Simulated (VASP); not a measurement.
Wanted: the native input for a VASP 6.6.1 run.

| Quantity | Value |
| --- | --- |
| Task | single point |
| Functional | PBE |
| Dispersion | D3(BJ) |
| Potentials or basis | VASP PAW PBE potentials, release 64 (C, N) |
| Cutoff | 520 eV |
| k mesh | 2 × 2 × 1 |
| Occupations | fermi-dirac, width 0.02 eV |
| Spin | collinear spin, ferromagnetic start |
| Starting moments | [0.0, 0.0, 0.0, 0.0, 0.0, 0.0, 0.0, 0.0, 0.0, 0.0, 0.0, 0.0, 0.0, 0.0, 0.0, 0.0, 0.0, 0.0, 1.0] μB |
| Dipole correction | no |
| Further INCAR settings | LREAL = Auto; ALGO = Normal; EDIFF = 1e-07; NBANDS = 58 |

The structure of C18N lies in POSCAR:

```
C18N
1.0
    7.3980000000      0.0000000000      0.0000000000
   -3.6990000000      6.4068560000      0.0000000000
    0.0000000000      0.0000000000     12.0000000000
C N
18 1
Direct
    0.0029605490     -0.0048385667      0.0858583333
    0.2136127124      0.1135190178      0.0789416667
   -0.0049910017      0.3371388400      0.0809000000
    0.2233811754      0.4443833294      0.0745666667
    0.0058828770      0.6655370434      0.0781583333
    0.2203351738      0.7733278226      0.0750333333
    0.3295797030     -0.0014515700      0.0632750000
    0.5465237322      0.1158914763      0.0815833333
    0.3230730064      0.3266812927      0.0892000000
    0.5418117465      0.4385302245      0.0967916667
    0.3375636039      0.6644756804      0.0708500000
    0.5559548493      0.7729532239      0.0714333333
    0.6493915156     -0.0132202128      0.1053500000
    0.8802329752      0.1187790080      0.1172500000
    0.6606585960      0.3395112985      0.0847083333
    0.8826576541      0.4473645108      0.0714583333
    0.6629319829      0.6540337414      0.0889750000
    0.8934949545      0.7836917202      0.0803750000
    0.7620939664      0.0316223745      0.2129250000
```

These files were run (other wordings do the same):

INCAR

```
SYSTEM = C18N
PREC = Accurate
ENCUT = 520
EDIFF = 1E-7
ISMEAR = -1
SIGMA = 0.02
LREAL = Auto
LASPH = .TRUE.
NELM = 150
ALGO = Normal
ISIF = 2
LWAVE = .FALSE.
LCHARG = .FALSE.
ISPIN = 2
MAGMOM = 0 0 0 0 0 0 0 0 0 0 0 0 0 0 0 0 0 0 1
LORBIT = 11
GGA = PE
IVDW = 12
NBANDS = 58
```

KPOINTS

```
Automatic mesh
0
G
  2 2 1
  0 0 0
```

Potentials or basis: VASP PAW PBE potentials, release 64 (C, N).

Run with:

```sh
$ cat potpaw_PBE.64/C/POTCAR potpaw_PBE.64/N/POTCAR > POTCAR
$ mpirun -np 1 vasp_std > vasp.out
```

Results of the run:

The largest force is 4.643 eV/Å and the net moment is 0.50 μB per cell. The site moments are C +0.03, -0.01, +0.02, +0.00, +0.01, -0.00 (each value once); N +0.35 μB, the valence electrons inside the program's atomic spheres are C 2.66, 2.70, 2.58, 2.64, 2.67, 2.65, 2.59, 2.73, 2.71, 2.63, 2.61, 2.60, 2.62 (each value once); N 3.70 and the dispersion energy per atom is -0.089 eV.

Caveat: the k points lie up to 0.49 Å⁻¹ apart; the atoms stand as in a frame of molecular dynamics; there is no dipole correction, which matters where the two faces differ.

It took 20 min on 1 thread of AMD EPYC (Zen 3), with other jobs on the host, peak memory 0.83 GiB.
